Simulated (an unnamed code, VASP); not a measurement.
## KC: VASP beside the unnamed code

```xyz
6
Lattice="8.0218 0.0000 0.0000 -4.0109 6.9471 0.0000 0.0000 0.0000 3.8743" Properties=species:S:1:pos:R:3 pbc="T T T"
K     1.2447    2.1558    1.9371
K     5.5325    0.0000    1.9371
K    -2.7662    4.7913    1.9371
C     3.5981    6.2321    0.0000
C     0.8255    0.0000    0.0000
C    -0.4128    0.7149    0.0000
```

Alike in both runs: functional PBE; k mesh 6 × 6 × 10; occupations gaussian, width 0.1 eV; no spin polarisation.

The unnamed code relaxed the structure, and its values are those at the end. VASP's run is a single point on that final structure, the one shown.

|  | VASP | unnamed code |
| --- | --- | --- |
| version | VASP 6.6.1 | unnamed code |
| potentials or method | VASP PAW PBE potentials, release 64 (K_sv, C) | scalar-relativistic, plane waves, PAW |
| plane-wave cutoff (eV) | 520 | 420 |
| valence electrons in the cell | 39 | 39 |

|  | VASP | unnamed code | unnamed code less VASP |
| --- | --- | --- | --- |
| gap on the k mesh at the Fermi level (eV) | none | none | - |
| pressure (GPa) | 0.1 | 0.0 | -0.12 |
| rms of the force components (eV/Å) | 0.070 | 0.000 | -0.0699 |

A gap of «none» marks a metal or a gap that the smearing closes.

Time and hardware:

|  | VASP | unnamed code |
| --- | --- | --- |
| wall time | not given | 37 s |
| run on | 1 core | 1 thread |
| processor | Intel Xeon Platinum 8259CL (Skylake/Cascade Lake) | Intel Xeon 6975P-C (Granite Rapids) |
| launch command | `mpirun -np 1 vasp_std > vasp.out` | `dft run input.yaml --threads 1 --pin off --max-ram 2560MiB --backend cpu --events-out ev --progress --plain --runs-dir out` |

Each time is that of a single run on a host shared with other jobs, which can slow it. The unnamed code's time covers its whole relaxation, of 4 steps. The unnamed code was a development build.
